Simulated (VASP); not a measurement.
Set up this calculation in VASP 6.6.1, as the native input.

```
Task                   : single point
Functional             : PBE
Potentials or basis    : VASP PAW PBE potentials, release 64 (Mg, Ge_d, N)
Cutoff                 : 600 eV
k mesh                 : 5 × 5 × 3
Occupations            : gaussian, width 0.2 eV
Spin                   : no spin polarisation
Dipole correction      : no
Further INCAR settings : ALGO = Normal; EDIFF = 1e-06; NBANDS = 32
```

The structure of MgGe2N3 lies in POSCAR:

```
MgGe2N3
1.0
    4.0290494896      0.0000000000      0.0000000000
   -2.0145247448      3.4892592111      0.0000000000
    0.0000000000      0.0000000000      4.8132501713
Mg Ge N
1 2 3
Direct
    0.0000000000      0.0000000000      0.0000000000
    0.3333333333      0.6666666667      0.3484291566
    0.6666666667      0.3333333333      0.6515708434
    0.0000000000      0.0000000000      0.5000000000
    0.6666666667      0.3333333333      0.2399120368
    0.3333333333      0.6666666667      0.7600879632
```

The cell was generated, and may not be a known phase.

One way to write it, as run:

INCAR

```
ALGO     = Normal         # electronic algorithm
EDIFF    = 1E-6           # SCF threshold, eV
ENCUT    = 600            # plane-wave cutoff, eV
GGA      = PE             # functional
GGA_COMPAT= F            
ISIF     = 2              # what is computed and relaxed
ISMEAR   = 0              # smearing method
LASPH    = T              # aspherical terms in the spheres
LCHARG   = F              # write CHGCAR
LREAL    = F              # projectors in reciprocal space
LWAVE    = F              # write WAVECAR
NBANDS   = 32             # bands
NELM     = 120            # most SCF steps
PREC     = Accurate       # precision mode
SIGMA    = 0.2            # smearing width, eV
```

KPOINTS

```
k-points
0
Gamma
  5 5 3
```

Potentials or basis: VASP PAW PBE potentials, release 64 (Mg, Ge_d, N).

The run is started by

```sh
$ cat potpaw_PBE.64/Mg/POTCAR potpaw_PBE.64/Ge_d/POTCAR potpaw_PBE.64/N/POTCAR > POTCAR
$ mpirun -np 1 vasp_std > vasp.out
```

It gave:

| Item | Value |
| --- | --- |
| Pressure | -0.2 GPa |
| Largest force | 0.036 eV/Å |
| Band gap on the k mesh | zero (an odd number of electrons rules out a gap without spin polarisation) |

Caveat: the k points lie up to 0.44 Å⁻¹ apart, too coarse for converged energies and pressures of a metal; an odd number of electrons without spin polarisation forces a metal; a magnetic or distorted state may lie lower.

Run time: 48 s on 1 thread of Intel Xeon 8481C (shared host), peak memory 0.2 GiB.
